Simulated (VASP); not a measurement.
Wanted: the native input for a VASP 6.6.1 run.

```yaml
Task: single point
Functional: PBE
Potentials_or_basis: VASP PAW PBE potentials, release 64 (Ru_pv, Se)
Cutoff: 500 eV
k_mesh: 5 × 5 × 3
Occupations: gaussian, width 0.05 eV
Spin: collinear spin, zero start
Starting_moments: "[0.0, 0.0, 0.0, 0.0] μB"
Dipole_correction: no
Further_INCAR_settings: ALGO = Normal; EDIFF = 1e-06; NBANDS = 32
```

The structure of RuSe lies in POSCAR:

```
RuSe
1.0
    4.1061713500      0.0000000000      0.0000000000
   -2.0530856800      3.5560487000      0.0000000000
    0.0000000000      0.0000000000      6.7249606300
Ru Se
2 2
Direct
    0.6666666667      0.3333333333      0.0000000000
    0.3333333333      0.6666666667      0.5000000000
    0.6666666667      0.3333333333      0.6252000000
    0.3333333333      0.6666666667      0.1252000000
```

These files were run (other wordings do the same):

INCAR

```
ALGO = Normal ; EDIFF = 1E-6
ENCUT = 500 ; GGA = PE
GGA_COMPAT = False ; ISIF = 2
ISMEAR = 0 ; ISPIN = 2
LASPH = True ; LCHARG = False
LMAXMIX = 4 ; LORBIT = 11
LREAL = False ; LWAVE = False
MAGMOM = 0 0 0 0 ; NBANDS = 32
NELM = 200 ; PREC = Accurate
SIGMA = 0.05
```

KPOINTS

```
k-points
0
Gamma
  5 5 3
```

Potentials or basis: VASP PAW PBE potentials, release 64 (Ru_pv, Se).

The run is started by

```bash
$ cat potpaw_PBE.64/Ru_pv/POTCAR potpaw_PBE.64/Se/POTCAR > POTCAR
$ mpirun -np 1 vasp_std > vasp.out
```

It gave:

```
Pressure                                              : -12.0 GPa
Largest force                                         : 0.112 eV/Å
Band gap on the k mesh                                : zero (filled and empty bands overlap)
Net moment                                            : 0.00 μB per cell
Valence electrons inside the program's atomic spheres : Ru 12.48; Se 3.77
```

Caveat: the cell stands under tension.

Run time: 60 s on 1 thread of Intel Xeon 8481C, with other jobs on the host, peak memory 0.25 GiB.
